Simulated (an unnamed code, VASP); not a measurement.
ScIn3: VASP beside the unnamed code

```
Sc In
1.0
     4.46000   -0.02230   -0.02230
    -0.02230    4.46000   -0.02230
    -0.02230   -0.02230    4.46000
Sc In
1 3
Direct
  0.00000 0.00000 0.00000
  0.00000 0.50000 0.50000
  0.50000 0.00000 0.50000
  0.50000 0.50000 0.00000
```

Change from the starting cell: equal xy, yz and zx shear strains of -1 %.

Alike in both runs: task single point; functional PBEsol; k mesh 8 × 8 × 8; occupations fermi-dirac, width 0.08 eV; no spin polarisation.

|  | VASP | unnamed code |
| --- | --- | --- |
| version | VASP 6.6.1 | unnamed code |
| potentials or method | VASP PAW PBE potentials, release 64 (Sc_sv, In_d), cutoff 520 eV | all-electron LAPW, scalar-relativistic |

|  | VASP | unnamed code | unnamed code less VASP |
| --- | --- | --- | --- |
| pressure (GPa) | -0.3 | -0.3 | 0.00 |
| traceless stress, the component that is largest in VASP (GPa) | 0.29 | 0.29 | 0.000 |

VASP's potentials were made for PBE, not for PBEsol. The unnamed code ran all-electron here, and VASP with PAW potentials.

Cost of the runs:

|  | VASP | unnamed code |
| --- | --- | --- |
| wall time | not given | 67 s |
| run on | 1 core | 1 thread |
| processor | Intel Xeon 8259CL | Arm Neoverse V2 |
| launch command | `mpirun -np 1 vasp_std > vasp.out` | `dft run input.yaml --threads 1 --pin off --max-ram 4096MiB --backend cpu --events-out ev --progress --plain --runs-dir out` |

Each run was timed once on a shared host, so it is rough. A run may also have computed things that aren't shown. The unnamed code was a development build.
